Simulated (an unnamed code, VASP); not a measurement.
# One calculation of MgSe, two programs

```
Mg Se
1.0
     4.24060    0.00000    0.00000
    -2.12030    3.67246    0.00000
     0.00000    0.00000    6.81863
Mg Se
2 2
Cartesian
  2.1203 1.2242 3.3933
  0.0000 2.4483 6.8026
  2.1203 1.2242 5.9823
  0.0000 2.4483 2.5730
```

Alike in both runs: functional PBEsol; k mesh 6 × 6 × 4; no spin polarisation.

The unnamed code relaxed the structure, and its values are those at the end. VASP's run is a single point on that final structure, the one shown.

```csv
,VASP,unnamed code
version,VASP 6.6.1,unnamed code
potentials or method,"VASP PAW PBE potentials, release 64 (Mg, Se), cutoff 600 eV","all-electron LAPW, scalar-relativistic"
occupations,"gaussian, width 0.01 eV",fixed
```

```tsv
	VASP	unnamed code	unnamed code less VASP
gap on the k mesh at the Fermi level (eV)	2.46	2.46	-0.001
pressure (GPa)	-0.7	-0.7	-0.01
```

VASP's potentials were made for PBE, not for PBEsol. The unnamed code ran all-electron here, and VASP with PAW potentials.

Cost of the runs:

|  | unnamed code | VASP |
| --- | --- | --- |
| wall time | 24 s | not given |
| run on | 2 threads | 1 core |
| processor | Intel Xeon Platinum 8488C (Sapphire Rapids) | Intel Xeon 6975P-C (Granite Rapids) |
| launch command | `dft run input.yaml --threads 2 --pin off --max-ram 6144MiB --backend cpu --events-out ev --progress --plain --runs-dir out` | `mpirun -np 1 vasp_std > vasp.out` |

Each time is that of a single run on a shared host, so it is rough. The unnamed code's time covers its whole relaxation. The unnamed code was a development build. These times show the scale of the cost.
